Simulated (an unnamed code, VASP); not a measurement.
## Se in VASP and in the unnamed code

Contents of INCAR:

```
  ALGO = Normal
  EDIFF = 1E-6
  ENCUT = 500
  GGA = PS
  GGA_COMPAT = False
  ISIF = 2
  ISMEAR = 0
  LASPH = True
  LCHARG = False
  LREAL = False
  LWAVE = False
  NBANDS = 9
  NELM = 120
  PREC = Accurate
  SIGMA = 0.15
```

KPOINTS

```
k-points
0
Gamma
  22 22 22
```

File POSCAR:

```
Se
1.0
   -1.7034486149      1.7034486149      1.7034486149
    1.7034486149     -1.7034486149      1.7034486149
    1.7034486149      1.7034486149     -1.7034486149
Se
1
Direct
    0.0000000000      0.0000000000      0.0000000000
```

Input for the unnamed code:

```yaml
crystal:
  lattice:
    - [-1.7034486149, 1.7034486149, 1.7034486149]
    - [1.7034486149, -1.7034486149, 1.7034486149]
    - [1.7034486149, 1.7034486149, -1.7034486149]
  atoms:
    - { symbol: Se, position: [0.0, 0.0, 0.0] }
basis:
  ecutwfc: 420
kpoints:
  mp_grid: { grid: [22, 22, 22] }
hamiltonian:
  xc: pbesol
scf:
  occupations: { method: gaussian, width: 0.15 }
output:
  forces: true
  stress: true
  eigenvalues: true
```

Alike in both runs: task single point; functional PBEsol; k mesh 22 × 22 × 22; occupations gaussian, width 0.15 eV; no spin polarisation.

```csv
,VASP,unnamed code
version,VASP 6.6.1,unnamed code
potentials or method,"VASP PAW PBE potentials, release 64 (Se)","scalar-relativistic, plane waves, PAW"
plane-wave cutoff (eV),500,420
valence electrons in the cell,6,16
```

|  | VASP | unnamed code | unnamed code less VASP |
| --- | --- | --- | --- |
| gap on the k mesh at the Fermi level (eV) | none | none | - |
| pressure (GPa) | -2.1 | -2.2 | -0.06 |

VASP's potentials were made for PBE, not for PBEsol. A gap of «none» marks a metal or a gap that the smearing closes. The functional is the same, so the differences come from potentials, cutoffs and numerics. VASP's potentials hold 6 valence electrons a cell and the unnamed code's 16, so a difference there can come from the potentials and not from the codes.

Run times:

- unnamed code: 5.7 s of wall time on 1 thread (processor not recorded), started by `dft run input.yaml --threads 1 --pin off --max-ram 1228MiB --backend cpu --events-out ev --progress --plain --runs-dir out`.

Each run was timed once on a shared host, so it is rough. A run may also have computed things that aren't shown. The unnamed code was a development build. These times show the scale of the cost.
